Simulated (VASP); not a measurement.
Wanted: the native input for a VASP 6.6.1 run.

```
Task                   : single point
Functional             : PBE
Potentials or basis    : VASP PAW PBE potentials, release 64 (Sn_d, P)
Cutoff                 : 500 eV
k mesh                 : 10 × 10 × 6
Occupations            : gaussian, width 0.1 eV
Spin                   : no spin polarisation
Dipole correction      : no
Further INCAR settings : ALGO = Normal; EDIFF = 1e-06; NBANDS = 28
```

The structure of SnP5 lies in POSCAR:

```
SnP5
1.0
    3.9507114604      0.0000000000      0.0000000000
    0.0000000000      3.9507114604      0.0000000000
    0.0000000000      0.0000000000      7.6858178306
Sn P
1 5
Direct
    0.0000000000      0.0000000000      0.5000000000
    0.5000000000      0.5000000000      0.8103761621
    0.5000000000      0.5000000000      0.1896238379
    0.5000000000      0.5000000000      0.5000000000
    0.0000000000      0.5000000000      0.0000000000
    0.5000000000      0.0000000000      0.0000000000
```

The cell was generated, and may not be a known phase.

The input as run:

INCAR

```
SYSTEM = SnP5
  PREC = Accurate
  ENCUT = 500
  EDIFF = 1E-6
  ISMEAR = 0
  SIGMA = 0.1
  LREAL = .False.
  LASPH = .True.
  NELM = 120
  ALGO = Normal
  ISIF = 2
  LWAVE = .False.
  LCHARG = .True.
  GGA = PE
  LELF = .True.
  LVHAR = .True.
  NBANDS = 28
  GGA_COMPAT = .False.
```

KPOINTS

```
regular mesh
0
Gamma
  10 10 6
  0 0 0
```

Potentials or basis: VASP PAW PBE potentials, release 64 (Sn_d, P).

Launch:

```console
$ cat potpaw_PBE.64/Sn_d/POTCAR potpaw_PBE.64/P/POTCAR > POTCAR
$ mpirun -np 1 vasp_std > vasp.out
```

Results of the run:

The pressure is -0.1 GPa. The largest force is 0.015 eV/Å. The band gap on the k mesh is zero (an odd number of electrons rules out a gap without spin polarisation).

Caveat: spin-orbit coupling is left out, which moves the levels of the heavy elements; an odd number of electrons without spin polarisation forces a metal; a magnetic or distorted state may lie lower.

It took 110 s on 1 thread of Intel(R) Xeon(R) 6975P-C (Granite Rapids) (shared host), peak memory 0.35 GiB.
